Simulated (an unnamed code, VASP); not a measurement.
## Sr3Zn: VASP beside the unnamed code

INCAR

```
SYSTEM = Sr3Zn
ALGO = Fast
EDIFF = 1E-6
ENCUT = 520
GGA = PE
ISIF = 2
ISMEAR = -1
LASPH = .TRUE.
LCHARG = .FALSE.
LREAL = .FALSE.
LWAVE = .FALSE.
NBANDS = 29
NELM = 60
PREC = Accurate
SIGMA = 0.05
```

The input KPOINTS:

```
k-points
0
G
  5 5 5
  0 0 0
```

File POSCAR:

```
Sr3Zn
1.0
    5.4799420000      0.0000000000      0.0000000000
    0.0000000000      5.4799420000      0.0000000000
    0.0000000000      0.0000000000      5.4799420000
Sr Zn
3 1
Direct
   -0.0065920000      0.5088100000      0.5004150000
    0.4944390000      0.4988390000     -0.0037750000
    0.4943060000     -0.0040140000      0.4952310000
   -0.0106380000     -0.0056960000      0.0076850000
```

input.yaml

```yaml
crystal:
  lattice:
    - [5.479942, 0.0, 0.0]
    - [0.0, 5.479942, 0.0]
    - [0.0, 0.0, 5.479942]
  atoms:
    - { symbol: Sr, position: [-0.006592, 0.50881, 0.500415] }
    - { symbol: Sr, position: [0.494439, 0.498839, -0.003775] }
    - { symbol: Sr, position: [0.494306, -0.004014, 0.495231] }
    - { symbol: Zn, position: [-0.010638, -0.005696, 0.007685] }
hamiltonian:
  xc: pbe
  pseudopotentials: { kind: paw }
kpoints:
  mp_grid: { grid: [5, 5, 5] }
scf:
  occupations: { method: fermi_dirac, width: 0.05 }
output:
  forces: true
  stress: true
  eigenvalues: true
  write_density: true
  write_potential: true
  elf: true
  volumetric_format: npy
```

Change from the starting cell: atoms moved at random, drawn with an rms of 0.05 Å.

Alike in both runs: task single point; functional PBE; k mesh 5 × 5 × 5; occupations fermi-dirac, width 0.05 eV; no spin polarisation.

|  | VASP | unnamed code |
| --- | --- | --- |
| version | VASP 6.6.1 | unnamed code |
| potentials or method | VASP PAW PBE potentials, release 64 (Sr_sv, Zn) | unnamed-code PAW |
| plane-wave cutoff (eV) | 520 | 420 |
| valence electrons in the cell | 42 | 42 |

```csv
,VASP,unnamed code,unnamed code less VASP
gap on the k mesh at the Fermi level (eV),none,none,-
pressure (GPa),0.1,0.1,-0.02
rms of the force components (eV/Å),0.058,0.058,-0.0001
```

Atom by atom the forces differ by 0.000 eV/Å (rms over components). A gap of «none» marks a metal or a gap that the smearing closes. The functional is the same, so the differences come from potentials, cutoffs and numerics.

Time and hardware:

- unnamed code: 28 s of wall time on 2 threads of an Intel Xeon at 2.5 GHz (Skylake/Cascade Lake), started by `dft run input.yaml --threads 2 --pin off --max-ram 5120MiB --backend cpu --events-out ev --progress --plain --runs-dir out`.

Each run was timed once on a host shared with other jobs, which can slow it. A run may also have computed things that aren't shown. The unnamed code was a development build.
